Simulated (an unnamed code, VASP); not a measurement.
**Two plane-wave programs on LiNbO3**

```
Li Nb O
1.0
     5.18990    2.99639    9.34445
    -5.18990    2.99639    9.34445
     0.00000   -5.99278    9.34445
Li Nb O
16 16 48
Direct
  0.35901 0.35891 0.35842
  0.10897 0.10893 0.10833
  0.35910 0.35874 0.85834
  0.10903 0.10894 0.60847
  0.35901 0.85883 0.35840
  0.10905 0.60888 0.10844
  0.35907 0.85893 0.85834
  0.10905 0.60884 0.60831
  0.85902 0.35892 0.35842
  0.60898 0.10887 0.10837
  0.85903 0.35878 0.85839
  0.60897 0.10883 0.60849
  0.85905 0.85884 0.35836
  0.60905 0.60885 0.10841
  0.85912 0.85886 0.85838
  0.60901 0.60881 0.60828
  0.49939 0.49927 0.49881
  0.24946 0.24923 0.24881
  0.49942 0.49929 0.99878
  0.24946 0.24923 0.74879
  0.49946 0.99921 0.49882
  0.24943 0.74928 0.24879
  0.49946 0.99920 0.99882
  0.24947 0.74922 0.74880
  0.99944 0.49924 0.49880
  0.74943 0.24924 0.24884
  0.99948 0.49921 0.99880
  0.74942 0.24926 0.74881
  0.99945 0.99924 0.49881
  0.74946 0.74927 0.24877
  0.99942 0.99924 0.99883
  0.74945 0.74924 0.74881
  0.14028 0.32073 0.44459
  0.32092 0.44504 0.13965
  0.44523 0.14002 0.32031
  0.19519 0.07071 0.38964
  0.39032 0.19499 0.07031
  0.07095 0.39008 0.19457
  0.14032 0.32069 0.94456
  0.32086 0.44508 0.63961
  0.44523 0.14007 0.82029
  0.19521 0.07073 0.88962
  0.39028 0.19503 0.57026
  0.07094 0.39003 0.69453
  0.14028 0.82074 0.44456
  0.32089 0.94504 0.13959
  0.44522 0.64010 0.32024
  0.19518 0.57076 0.38963
  0.39023 0.69507 0.07026
  0.07089 0.89002 0.19458
  0.14022 0.82074 0.94459
  0.32090 0.94504 0.63972
  0.44527 0.64007 0.82022
  0.19525 0.57071 0.88961
  0.39026 0.69507 0.57023
  0.07093 0.89005 0.69461
  0.64021 0.32076 0.44460
  0.82096 0.44500 0.13969
  0.94520 0.14005 0.32032
  0.69521 0.07070 0.38966
  0.89030 0.19503 0.07030
  0.57093 0.39008 0.19459
  0.64026 0.32075 0.94456
  0.82091 0.44503 0.63959
  0.94516 0.14012 0.82032
  0.69520 0.07074 0.88967
  0.89022 0.19503 0.57029
  0.57088 0.39008 0.69458
  0.64028 0.82070 0.44459
  0.82088 0.94504 0.13962
  0.94525 0.64010 0.32024
  0.69517 0.57078 0.38963
  0.89026 0.69502 0.07028
  0.57092 0.89005 0.19458
  0.64026 0.82067 0.94464
  0.82093 0.94497 0.63971
  0.94528 0.63999 0.82026
  0.69521 0.57073 0.88965
  0.89023 0.69500 0.57031
  0.57090 0.89012 0.69462
```

Alike in both runs: functional PBE; k mesh 1 × 1 × 1; occupations fermi-dirac, width 0.01 eV; no spin polarisation.

The unnamed code relaxed the structure, and its values are those at the end. VASP's run is a single point on that final structure, the one shown.

```csv
,VASP,unnamed code
version,VASP 6.6.1,unnamed code
potentials or method,"VASP PAW PBE potentials, release 64 (Li_sv, Nb_sv, O)",plane-wave PAW DFT
plane-wave cutoff (eV),520,420
valence electrons in the cell,544,544
```

VASP gave:

- rms of the force components (eV/Å): 0.012

Task: Estimate the unnamed code's values.

Result: rms of the force components (eV/Å): 0.001.

The k mesh is coarse, so the values compare programs but aren't converged. Noted on VASP's run: the cutoff is under 1.25 times that of the potentials, so the pressure is a little rough.

Cost of the runs:

- unnamed code: 25 s of wall time on 8 threads of an Arm Neoverse V1, started by `dft run input.yaml --threads 8 --pin off --max-ram 18841MiB --backend cpu --events-out ev --progress --plain --runs-dir out`.

Each time is that of a single run on a shared host, so it is rough. The unnamed code's time covers its whole relaxation, of 6 steps. The unnamed code was a development build. These times show the scale of the cost.
